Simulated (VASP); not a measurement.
# Ta2Ag (Fm-3m) in VASP: a series of runs

Runs on Ta2Ag. Level: PBE. Tasks: single point, relaxation of cell and atoms.

All numbers are computed with VASP 6.6.1; they aren't measurements. Logs are shortened: lines on timing, memory, paths and dates and some standing lists are left out, and cuts for length are marked.

### Step 1. The cell of the first run

It takes space group Fm-3m (No. 225, cubic). Conventional cell: a = 6.289 Å, b = 6.289 Å, c = 6.289 Å, α = 90.00°, β = 90.00°, γ = 90.00°. Ta (site symmetry -43m) has 4 Ag at 2.72 Å and 6 Ta at 3.14 Å within 3.6 Å. Ag (site symmetry m-3m) has 8 Ta at 2.72 Å within 3.6 Å.

### Step 2. Single point, PBE

INCAR

```
SYSTEM = Ta2Ag
PREC = Accurate
ENCUT = 500
EDIFF = 1E-6
ISMEAR = 0
SIGMA = 0.1
LREAL = .FALSE.
LASPH = .TRUE.
NELM = 120
ALGO = Normal
ISIF = 2
LWAVE = .FALSE.
LCHARG = .TRUE.
GGA = PE
LELF = .TRUE.
LVHAR = .TRUE.
NBANDS = 24
GGA_COMPAT = .FALSE.
```

KPOINTS

```
regular mesh
0
G
  12 12 12
  0 0 0
```

POSCAR

```
Ta2Ag
1.0
    0.0000000000      3.1443223632      3.1443223632
    3.1443223632      0.0000000000      3.1443223632
    3.1443223632      3.1443223632      0.0000000000
Ta Ag
2 1
Direct
    0.7500000000      0.7500000000      0.7500000000
    0.2500000000      0.2500000000      0.2500000000
    0.0000000000      0.0000000000      0.0000000000
```

Potentials or basis: VASP PAW PBE potentials, release 64 (Ta_pv, Ag).

Command:

```
$ cat potpaw_PBE.64/Ta_pv/POTCAR potpaw_PBE.64/Ag/POTCAR > POTCAR
$ mpirun -np 1 vasp_std > vasp.out
```

OUTCAR:

```text
SYSTEM = Ta2Ag
   PREC = Accurate
   ENCUT = 500
   EDIFF = 1E-6
   ISMEAR = 0
   LREAL = .FALSE.
   LASPH = .TRUE.
   NELM = 120
   ISIF = 2
   GGA = PE

 ion  position               nearest neighbor table
   1  0.750  0.750  0.750-   3 2.72   3 2.72   3 2.72   3 2.72   2 3.14   2 3.14   2 3.14   2 3.14
                             2 3.14   2 3.14
   2  0.250  0.250  0.250-   3 2.72   3 2.72   3 2.72   3 2.72   1 3.14   1 3.14   1 3.14   1 3.14
                             1 3.14   1 3.14
   3  0.000  0.000  0.000-   1 2.72   1 2.72   1 2.72   1 2.72   2 2.72   2 2.72   2 2.72   2 2.72

  LATTYP: Found a face centered cubic cell.
 ALAT       =     6.2886447264

  Lattice vectors:

 A1 = (   0.0000000000,   3.1443223632,   3.1443223632)
 A2 = (   3.1443223632,   0.0000000000,   3.1443223632)
 A3 = (   3.1443223632,   3.1443223632,   0.0000000000)

Analysis of symmetry for initial positions (statically):
=====================================================================
 Subroutine PRICEL returns:
 Original cell was already a primitive cell.

 Routine SETGRP: Setting up the symmetry group for a
 face centered cubic supercell.

 Subroutine GETGRP returns: Found 48 space group operations
 (whereof 48 operations were pure point group operations)
 out of a pool of 48 trial point group operations.

The static configuration has the point symmetry O_h .

Analysis of symmetry for dynamics (positions and initial velocities):
=====================================================================
 Subroutine PRICEL returns:
 Original cell was already a primitive cell.

 Routine SETGRP: Setting up the symmetry group for a
 face centered cubic supercell.

 Subroutine GETGRP returns: Found 48 space group operations
 (whereof 48 operations were pure point group operations)
 out of a pool of 48 trial point group operations.

The dynamic configuration has the point symmetry O_h .

 Subroutine INISYM returns: Found 48 space group operations
 (whereof 48 operations are pure point group operations),
 and found     1 'primitive' translations

----------------------------------------------------------------------------------------

                                     Primitive cell

  volume of cell :      62.1743

  direct lattice vectors                    reciprocal lattice vectors
     0.000000000  3.144322363  3.144322363    -0.159016774  0.159016774  0.159016774
     3.144322363  0.000000000  3.144322363     0.159016774 -0.159016774  0.159016774
     3.144322363  3.144322363  0.000000000     0.159016774  0.159016774 -0.159016774

  length of vectors
     4.446743331  4.446743331  4.446743331     0.275425133  0.275425133  0.275425133

  position of ions in fractional coordinates (direct lattice)
     0.750000000  0.750000000  0.750000000
     0.250000000  0.250000000  0.250000000
     0.000000000  0.000000000  0.000000000

  ion indices of the primitive-cell ions
   primitive index   ion index
                 1           1
                 2           2
                 3           3

----------------------------------------------------------------------------------------

 KPOINTS: regular mesh

Automatic generation of k-mesh.
 Grid dimensions read from file:
 generate k-points for:   12   12   12

 Generating k-lattice:

  Cartesian coordinates                     Fractional coordinates (reciprocal lattice)
    -0.013251398  0.013251398  0.013251398     0.083333333  0.000000000  0.000000000
     0.013251398 -0.013251398  0.013251398     0.000000000  0.083333333  0.000000000
     0.013251398  0.013251398 -0.013251398     0.000000000  0.000000000  0.083333333

  Length of vectors
     0.022952094  0.022952094  0.022952094

  Shift w.r.t. Gamma in fractional coordinates (k-lattice)
     0.000000000  0.000000000  0.000000000

 Subroutine IBZKPT returns following result:
 ===========================================

 Found     72 irreducible k-points:

 Following reciprocal coordinates:
            Coordinates               Weight
  0.000000  0.000000  0.000000      1.000000
  0.083333  0.000000  0.000000      8.000000
  0.166667  0.000000  0.000000      8.000000
  0.250000  0.000000  0.000000      8.000000
  0.333333  0.000000  0.000000      8.000000
  0.416667  0.000000  0.000000      8.000000
[... 16 lines left out ...]
  0.500000  0.166667  0.000000     24.000000
 -0.416667  0.166667  0.000000     24.000000
 [... further k-points ...]
   k-points           NKPTS =     72   k-points in BZ     NKDIM =     72   number of bands    NBANDS=     24
   number of dos      NEDOS =    301   number of ions     NIONS =      3
   total plane-waves  NPLWV =  32768
   dimension x,y,z NGX =    32 NGY =   32 NGZ =   32
   dimension x,y,z NGXF=    64 NGYF=   64 NGZF=   64
   ions per type =               2   1
   NGX,Y,Z   is equivalent  to a cutoff of  11.96, 11.96, 11.96 a.u.
   NGXF,Y,Z  is equivalent  to a cutoff of  23.93, 23.93, 23.93 a.u.
 SYSTEM =  Ta2Ag
[... 62 lines left out ...]
 Fermi energy:         5.4879028010

 k-point     1 :       0.0000    0.0000    0.0000
  band No.  band energies     occupation
      1     -29.3327      2.00000
      2     -29.3327      2.00000
      3     -29.3327      2.00000
      4     -29.0758      2.00000
      5     -29.0758      2.00000
      6     -29.0758      2.00000
[... 16 lines left out ...]
     23      11.7871      0.00000
     24      12.9600      0.00000

 k-point     2 :       0.0833    0.0000    0.0000
  band No.  band energies     occupation
      1     -29.3285      2.00000
      2     -29.3284      2.00000
      3     -29.3284      2.00000
      4     -29.0815      2.00000
      5     -29.0804      2.00000
      6     -29.0804      2.00000
[... 16 lines left out ...]
     23      11.9955      0.00000
     24      12.1261      0.00000

 k-point     3 :       0.1667    0.0000    0.0000
  band No.  band energies     occupation
      1     -29.3164      2.00000
      2     -29.3161      2.00000
      3     -29.3161      2.00000
      4     -29.0977      2.00000
      5     -29.0937      2.00000
      6     -29.0937      2.00000
[... 16 lines left out ...]
     23      10.7168      0.00000
     24      12.5877      0.00000

 k-point     4 :       0.2500    0.0000    0.0000
  band No.  band energies     occupation
      1     -29.2976      2.00000
      2     -29.2963      2.00000
      3     -29.2963      2.00000
      4     -29.1221      2.00000
      5     -29.1148      2.00000
      6     -29.1148      2.00000
[... 16 lines left out ...]
     23       9.3800      0.00000
     24      13.4346      0.00000

 k-point     5 :       0.3333    0.0000    0.0000
  band No.  band energies     occupation
      1     -29.2736      2.00000
      2     -29.2703      2.00000
      3     -29.2703      2.00000
      4     -29.1516      2.00000
      5     -29.1421      2.00000
      6     -29.1421      2.00000
[... 16 lines left out ...]
     23       8.3480      0.00000
     24      14.2252      0.00000

 k-point     6 :       0.4167    0.0000    0.0000
  band No.  band energies     occupation
      1     -29.2458      2.00000
      2     -29.2399      2.00000
      3     -29.2399      2.00000
      4     -29.1832      2.00000
      5     -29.1734      2.00000
      6     -29.1734      2.00000
[... 16 lines left out ...]
     23       7.7518      0.00000
     24      14.5199      0.00000
[... 379 lines left out ...]
 k-point    21 :       0.3333    0.1667    0.0000
  band No.  band energies     occupation
      1     -29.3292      2.00000
      2     -29.3279      2.00000
      3     -29.2378      2.00000
      4     -29.1837      2.00000
      5     -29.0848      2.00000
      6     -29.0834      2.00000
[... 16 lines left out ...]
     23       9.5665      0.00000
     24      12.1672      0.00000

 k-point    22 :       0.4167    0.1667    0.0000
  band No.  band energies     occupation
      1     -29.3128      2.00000
      2     -29.3093      2.00000
      3     -29.2741      2.00000
      4     -29.1481      2.00000
      5     -29.1052      2.00000
      6     -29.1031      2.00000
[... 16 lines left out ...]
     23       8.6739      0.00000
     24      12.2378      0.00000

 k-point    23 :       0.5000    0.1667    0.0000
  band No.  band energies     occupation
      1     -29.3052      2.00000
      2     -29.2896      2.00000
      3     -29.2837      2.00000
      4     -29.1318      2.00000
      5     -29.1297      2.00000
      6     -29.1163      2.00000
[... 16 lines left out ...]
     23       8.2013      0.00000
     24      12.3372      0.00000

 k-point    24 :      -0.4167    0.1667    0.0000
  band No.  band energies     occupation
      1     -29.3286      2.00000
      2     -29.2612      2.00000
      3     -29.2525      2.00000
      4     -29.1629      2.00000
      5     -29.1613      2.00000
      6     -29.0906      2.00000
[... 16 lines left out ...]
     23       8.0168      0.00000
     24      12.3492      0.00000

 [... further k-points ...]

------------------------ aborting loop because EDIFF is reached ----------------------------------------

  FORCE on cell =-STRESS in cart. coord.  units (eV):
  Direction    XX          YY          ZZ          XY          YZ          ZX
  --------------------------------------------------------------------------------------
  -------------------------------------------------------------------------------------
  Total       -0.0689338     -0.0689338     -0.0689338      0.0000000     -0.0000000      0.0000000
  in kB       -1.7763624     -1.7763624     -1.7763624      0.0000000     -0.0000000      0.0000000
  external PRESSURE =      -1.7763624 kB  Pullay stress =       0.0000000 kB

 VOLUME and BASIS-vectors are now :
 -----------------------------------------------------------------------------
  energy-cutoff  :      500.00
  volume of cell :       62.17
      direct lattice vectors                 reciprocal lattice vectors
     0.000000000  3.144322363  3.144322363    -0.159016774  0.159016774  0.159016774
     3.144322363  0.000000000  3.144322363     0.159016774 -0.159016774  0.159016774
     3.144322363  3.144322363  0.000000000     0.159016774  0.159016774 -0.159016774

 POSITION                                       TOTAL-FORCE (eV/Angst)
 -----------------------------------------------------------------------------------
      4.71648      4.71648      4.71648        -0.000000     -0.000000     -0.000000
      1.57216      1.57216      1.57216        -0.000000      0.000000      0.000000
      0.00000      0.00000      0.00000         0.000000     -0.000000      0.000000
 -----------------------------------------------------------------------------------
    total drift:                                0.000000     -0.000000      0.000000

  FREE ENERGIE OF THE ION-ELECTRON SYSTEM (eV)
  ---------------------------------------------------
  free  energy   TOTEN  =       -22.9993322719 eV

  energy  without entropy=      -22.9824962531  energy(sigma->0) =      -22.99091426
```

Wall time 75 s (1 thread of Intel Xeon (Emerald Rapids), shared host); peak memory 0.24 GiB.

What came out:

* Free energy: -22.9993 eV
* Pressure: -0.2 GPa
* Band gap on the k mesh: zero (an odd number of electrons rules out a gap without spin polarisation)

Caveat: spin-orbit coupling is left out, which moves the levels of the heavy elements.

### Step 3. Single point, PBE

INCAR

```
ALGO     = Normal         # electronic algorithm
EDIFF    = 1E-6           # SCF threshold, eV
ENCUT    = 500            # plane-wave cutoff, eV
GGA      = PE             # functional
GGA_COMPAT= F            
ISIF     = 2              # what is computed and relaxed
ISMEAR   = 0              # smearing method
LASPH    = T              # aspherical terms in the spheres
LCHARG   = F              # write CHGCAR
LREAL    = F              # projectors in reciprocal space
LWAVE    = F              # write WAVECAR
NBANDS   = 24             # bands
NELM     = 120            # most SCF steps
PREC     = Accurate       # precision mode
SIGMA    = 0.1            # smearing width, eV
```

KPOINTS

```
k-points
0
Gamma
  6 6 6
```

POSCAR

```
Ta2Ag
1.0
    0.0000000000      3.1432927504      3.1432927504
    3.1432927504      0.0000000000      3.1432927504
    3.1432927504      3.1432927504      0.0000000000
Ta Ag
2 1
Direct
    0.7500000000      0.7500000000      0.7500000000
    0.2500000000      0.2500000000      0.2500000000
    0.0000000000      0.0000000000      0.0000000000
```

Potentials or basis: VASP PAW PBE potentials, release 64 (Ta_pv, Ag).

Command:

```
$ cat potpaw_PBE.64/Ta_pv/POTCAR potpaw_PBE.64/Ag/POTCAR > POTCAR
$ mpirun -np 1 vasp_std > vasp.out
```

It took 23 s on 1 thread of Intel Xeon 8481C, shared host; peak memory 0.18 GiB.

It converged, with:

```
Free energy            : -23.0049 eV
Pressure               : -0.1 GPa
Band gap on the k mesh : zero (an odd number of electrons rules out a gap without spin polarisation)
```

Levels at points of the mesh, in eV from the Fermi level:
```csv
k point,band 14,band 15,band 16,band 17,band 18,band 19,band 20,band 21
"(0.00, 0.00, 0.00)",-2.12,-2.12,-0.69,-0.69,3.67,3.67,3.67,5.10
"(0.50, 0.00, 0.00)",-0.86,-0.86,0.60,0.60,0.81,0.97,0.97,2.00
"(0.50, 0.50, 0.00)",-1.35,-0.37,-0.26,0.73,0.73,1.94,1.94,2.57
```

Caveat: spin-orbit coupling is left out, which moves the levels of the heavy elements.

### Step 4. Relaxation of cell and atoms, PBE

This run uses another cell than the first one, of 23.97 Å³/atom.

INCAR

```
PREC = Accurate
ENCUT = 500
EDIFF = 1E-7
ISMEAR = 0
SIGMA = 0.1
LREAL = False
LASPH = True
NELM = 120
ALGO = Normal
ISIF = 3
LWAVE = False
LCHARG = False
GGA = PE
IBRION = 2
NSW = 90
EDIFFG = -0.04
GGA_COMPAT = False
NELMIN = 4
```

KPOINTS

```
regular mesh
0
Gamma
  4 4 4
```

POSCAR

```
Ta2Ag
1.0
    0.0000000000      3.3003318500      3.3003318500
    3.3003318500      0.0000000000      3.3003318500
    3.3003318500      3.3003318500      0.0000000000
Ta Ag
2 1
Direct
    0.7500000000      0.7500000000      0.7500000000
    0.2500000000      0.2500000000      0.2500000000
    0.0000000000      0.0000000000      0.0000000000
```

Command:

```
$ cat potpaw_PBE.64/Ta_pv/POTCAR potpaw_PBE.64/Ag/POTCAR > POTCAR
$ mpirun -np 1 vasp_std > vasp.out
```

It took 72 s on 1 thread of Intel Xeon 8481C, shared host; peak memory 0.21 GiB.

It converged, with:

```
Free energy                           : -23.0959 eV
Relaxed volume                        : 20.64 Å³/atom
Relaxed cell                          : a = 4.441 Å, b = 4.441 Å, c = 4.441 Å, α = 60.00°, β = 60.00°, γ = 60.00°
Space group after relaxing (to 0.1 Å) : Fm-3m (No. 225)
Energy gained by relaxing             : 187.2 meV/atom
Ionic steps                           : 5
Pressure after relaxing               : 0.1 GPa
Band gap on the k mesh                : zero (an odd number of electrons rules out a gap without spin polarisation)
```

The path:
```tsv
step	energy change (eV)	largest force (eV/Å)	pressure (GPa)	volume (Å³)
1	0.0000	0.0000	-15.77	71.90
2	1.0139	0.0000	51.21	50.03
3	-0.5594	0.0000	-1.29	62.52
4	-0.5614	0.0000	-0.33	62.11
5	-0.5616	0.0000	0.13	61.93
```

Final structure:
```yaml
crystal:
  lattice:
    - [0.00000, 3.14014, 3.14014]
    - [3.14014, 0.00000, 3.14014]
    - [3.14014, 3.14014, 0.00000]
  atoms:
    - { symbol: Ta, position: [0.75000, 0.75000, 0.75000] }
    - { symbol: Ta, position: [0.25000, 0.25000, 0.25000] }
    - { symbol: Ag, position: [0.00000, 0.00000, 0.00000] }
```

Levels at points of the mesh, in eV from the Fermi level:
```
           k point  band 15  band 16  band 17  band 18  band 19  band 20
(0.00, 0.00, 0.00)    -2.17    -0.73    -0.73     3.64     3.64     3.64
(0.50, 0.00, 0.00)    -0.91     0.56     0.56     0.77     0.93     0.93
(0.50, 0.50, 0.00)    -0.42    -0.30     0.69     0.69     1.90     1.90
```

Caveat: the k points lie up to 0.43 Å⁻¹ apart in the final cell, too coarse for converged energies and pressures of a metal; spin-orbit coupling is left out, which moves the levels of the heavy elements.

### Step 5. Single point, PBE

INCAR

```
  PREC = Accurate
  ENCUT = 500
  EDIFF = 1E-6
  ISMEAR = 0
  SIGMA = 0.1
  LREAL = F
  LASPH = T
  NELM = 120
  ALGO = Normal
  ISIF = 2
  LWAVE = F
  LCHARG = T
  GGA = PE
  LELF = T
  LVHAR = T
  NBANDS = 24
  GGA_COMPAT = F
```

KPOINTS

```
regular mesh
0
Gamma
  12 12 12
```

POSCAR

```
Ta2Ag
1.0
    0.0000000000      3.1443223632      3.1443223632
    3.1443223632      0.0000000000      3.1443223632
    3.1443223632      3.1443223632      0.0000000000
Ta Ag
2 1
Direct
    0.7500000000      0.7500000000      0.7500000000
    0.2500000000      0.2500000000      0.2500000000
    0.0000000000      0.0000000000      0.0000000000
```

Command:

```
$ cat potpaw_PBE.64/Ta_pv/POTCAR potpaw_PBE.64/Ag/POTCAR > POTCAR
$ mpirun -np 1 vasp_std > vasp.out
```

It took 53 s on 1 thread of Intel Xeon (Emerald Rapids), shared host; peak memory 0.24 GiB.

The run converged. Its results:

* Free energy: -22.9993 eV
* Pressure: -0.2 GPa
* Band gap on the k mesh: zero (an odd number of electrons rules out a gap without spin polarisation)

Levels at points of the mesh, in eV from the Fermi level:
```
           k point  band 13  band 14  band 15  band 16  band 17  band 18  band 19  band 20  band 21  band 22
(0.00, 0.00, 0.00)    -2.22    -2.22    -2.22    -0.79    -0.79     3.56     3.56     3.56     4.99     4.99
(0.50, 0.00, 0.00)    -3.66    -0.97    -0.97     0.49     0.49     0.70     0.86     0.86     1.89     1.89
(0.50, 0.50, 0.00)    -3.86    -1.45    -0.47    -0.36     0.63     0.63     1.84     1.84     2.46     2.46
```

Caveat: spin-orbit coupling is left out, which moves the levels of the heavy elements.

### Step 6. Single point, PBE

INCAR

```
ALGO     = Normal         # electronic algorithm
EDIFF    = 1E-6           # SCF threshold, eV
ENCUT    = 500            # plane-wave cutoff, eV
GGA      = PE             # functional
GGA_COMPAT= False        
ISIF     = 2              # what is computed and relaxed
ISMEAR   = 0              # smearing method
LASPH    = True           # aspherical terms in the spheres
LCHARG   = False          # write CHGCAR
LREAL    = False          # projectors in reciprocal space
LWAVE    = False          # write WAVECAR
NBANDS   = 24             # bands
NELM     = 120            # most SCF steps
PREC     = Accurate       # precision mode
SIGMA    = 0.1            # smearing width, eV
```

KPOINTS

```
k-points
0
Gamma
  4 4 4
```

POSCAR

```
Ta2Ag
1.0
    0.0000000000      3.1432927504      3.1432927504
    3.1432927504      0.0000000000      3.1432927504
    3.1432927504      3.1432927504      0.0000000000
Ta Ag
2 1
Direct
    0.7500000000      0.7500000000      0.7500000000
    0.2500000000      0.2500000000      0.2500000000
    0.0000000000      0.0000000000      0.0000000000
```

Potentials or basis: VASP PAW PBE potentials, release 64 (Ta_pv, Ag).

Command:

```
$ cat potpaw_PBE.64/Ta_pv/POTCAR potpaw_PBE.64/Ag/POTCAR > POTCAR
$ mpirun -np 1 vasp_std > vasp.out
```

Run time: 18 s. Hardware: 1 thread of Intel Xeon (Emerald Rapids), shared host; peak memory 0.18 GiB.

Results (log left out):

```yaml
Free_energy: -23.0925 eV
Pressure: -0.3 GPa
Band_gap_on_the_k_mesh: zero (an odd number of electrons rules out a gap without spin polarisation)
```

Levels at points of the mesh, in eV from the Fermi level:
```
           k point  band 15  band 16  band 17  band 18  band 19  band 20
(0.00, 0.00, 0.00)    -2.16    -0.73    -0.73     3.63     3.63     3.63
(0.50, 0.00, 0.00)    -0.90     0.56     0.56     0.77     0.93     0.93
(0.50, 0.50, 0.00)    -0.42    -0.30     0.69     0.69     1.90     1.90
```

Caveat: the k points lie up to 0.43 Å⁻¹ apart, too coarse for converged energies and pressures of a metal; spin-orbit coupling is left out, which moves the levels of the heavy elements.

### Step 7. The runs side by side

```tsv
task	cell	k mesh	gap on the mesh (eV)	pressure (GPa)
single point	a = 4.447 Å, angles 60.0°, 3 atoms	12 × 12 × 12	none	-0.2
single point	a = 4.445 Å, angles 60.0°, 3 atoms	6 × 6 × 6	none	-0.1
relaxation of cell and atoms	relaxed from a = 4.667 Å, angles 60.0°, 3 atoms	4 × 4 × 4	none	0.1
single point	a = 4.445 Å, angles 60.0°, 3 atoms	4 × 4 × 4	none	-0.3
```

Alike in all rows: level PBE; potentials or basis VASP PAW PBE potentials, release 64 (Ta_pv, Ag); no spin polarisation; cutoff (eV) 500; smearing gaussian 0.1 eV.

Caveats: some runs use coarse meshes; spin-orbit coupling is left out, which moves the levels of the heavy elements.

Total energies depend on the potentials used, so only differences within one code and one set of settings carry meaning.
